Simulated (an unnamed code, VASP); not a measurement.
ZnCd2SeS2 in VASP and in the unnamed code

```
Zn Cd Se S
1.0
     4.70161    0.00000    0.00000
     0.00000    4.70161    0.00000
     0.00000    0.00000    6.61069
Zn Cd Se S
1 2 1 2
Cartesian
  2.3508 2.3508 6.4282
  2.3508 0.0000 4.4337
  0.0000 2.3508 4.4337
  0.0000 0.0000 1.4002
  2.3508 0.0000 0.8548
  0.0000 2.3508 0.8548
```

Alike in both runs: functional PBE; k mesh 3 × 3 × 2; occupations gaussian, width 0.15 eV; no spin polarisation.

The unnamed code relaxed the structure, and its values are those at the end. VASP's run is a single point on that final structure, the one shown.

|  | VASP | unnamed code |
| --- | --- | --- |
| version | VASP 6.6.1 | unnamed code |
| potentials or method | VASP PAW PBE potentials, release 64 (Zn, Cd, Se, S) | scalar-relativistic, plane waves, PAW |
| plane-wave cutoff (eV) | 500 | 420 |
| valence electrons in the cell | 54 | 80 |

The unnamed code gave:

* gap on the k mesh at the Fermi level (eV): none
* pressure (GPa): -0.1
* rms of the force components (eV/Å): 0.013

Estimate VASP's values.

gap on the k mesh at the Fermi level (eV): none; pressure (GPa): -0.1; rms of the force components (eV/Å): 0.016.

A gap of «none» marks a metal or a gap that the smearing closes. With one functional, cell and mesh, what is left measures potentials, basis and numerics. VASP's potentials hold 54 valence electrons a cell and the unnamed code's 80, so a difference there can come from the potentials and not from the codes.

The k mesh is coarse, so the values compare programs but aren't converged.

How long it took:

|  | VASP | unnamed code |
| --- | --- | --- |
| wall time | not given | 44 s |
| run on | 1 core | 1 thread |
| processor | AMD EPYC 7R13 | Intel Xeon Platinum 8488C (Sapphire Rapids) |
| launch command | `mpirun -np 1 vasp_std > vasp.out` | `dft run input.yaml --threads 1 --pin off --max-ram 2560MiB --backend cpu --events-out ev --progress --plain --runs-dir out` |

Each time is that of a single run on a shared host, so it is rough. The unnamed code's time covers its whole relaxation, of 9 steps. The unnamed code was a development build.
